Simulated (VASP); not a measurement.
Wanted: the native input for a VASP 6.6.1 run.

```
Task                   : relaxation of cell and atoms
Functional             : LDA
Potentials or basis    : VASP PAW LDA potentials, release 64 (Ge_d, Tc_pv)
Cutoff                 : 600 eV
k mesh                 : 7 × 7 × 7
Occupations            : methfessel-paxton, width 0.05 eV
Spin                   : no spin polarisation
Dipole correction      : no
Further INCAR settings : ALGO = Normal; EDIFF = 1e-07; IBRION = 2; EDIFFG = -0.02; NSW = 80; ISIF = 3
```

The structure of Tc3Ge lies in POSCAR:

```
Tc3Ge
1.0
    0.0000000000      3.0159442949      3.0159442949
    3.0159442949      0.0000000000      3.0159442949
    3.0159442949      3.0159442949      0.0000000000
Ge Tc
1 3
Direct
    0.0000000000      0.0000000000      0.0000000000
    0.5000000000      0.5000000000      0.5000000000
    0.2500000000      0.2500000000      0.2500000000
    0.7500000000      0.7500000000      0.7500000000
```

One way to write it, as run:

INCAR

```
SYSTEM = Tc3Ge
  PREC = Accurate
  ENCUT = 600
  EDIFF = 1E-7
  ISMEAR = 1
  SIGMA = 0.05
  LREAL = .FALSE.
  LASPH = .TRUE.
  NELM = 60
  ALGO = Normal
  ISIF = 3
  LWAVE = .FALSE.
  LCHARG = .FALSE.
  IBRION = 2
  NSW = 80
  EDIFFG = -0.02
```

KPOINTS

```
regular mesh
0
G
  7 7 7
  0 0 0
```

Potentials or basis: VASP PAW LDA potentials, release 64 (Ge_d, Tc_pv).

Run with:

```bash
$ cat potpaw_LDA.64/Ge_d/POTCAR potpaw_LDA.64/Tc_pv/POTCAR > POTCAR
$ mpirun -np 1 vasp_std > vasp.out
```

It gave:

- Relaxed volume: 13.74 Å³/atom
- Relaxed cell: a = 4.268 Å, b = 4.268 Å, c = 4.268 Å, α = 60.00°, β = 60.00°, γ = 60.00°
- Space group after relaxing (to 0.1 Å): Fm-3m (No. 225)
- Energy gained by relaxing: 0.0 meV/atom
- Ionic steps: 3
- Pressure after relaxing: 0.0 GPa
- Band gap on the k mesh: zero (an odd number of electrons rules out a gap without spin polarisation)

Wall time 3.4 min on 1 thread of Oxide Virtual Turin-like Processor, with other jobs on the host, peak memory 0.17 GiB.
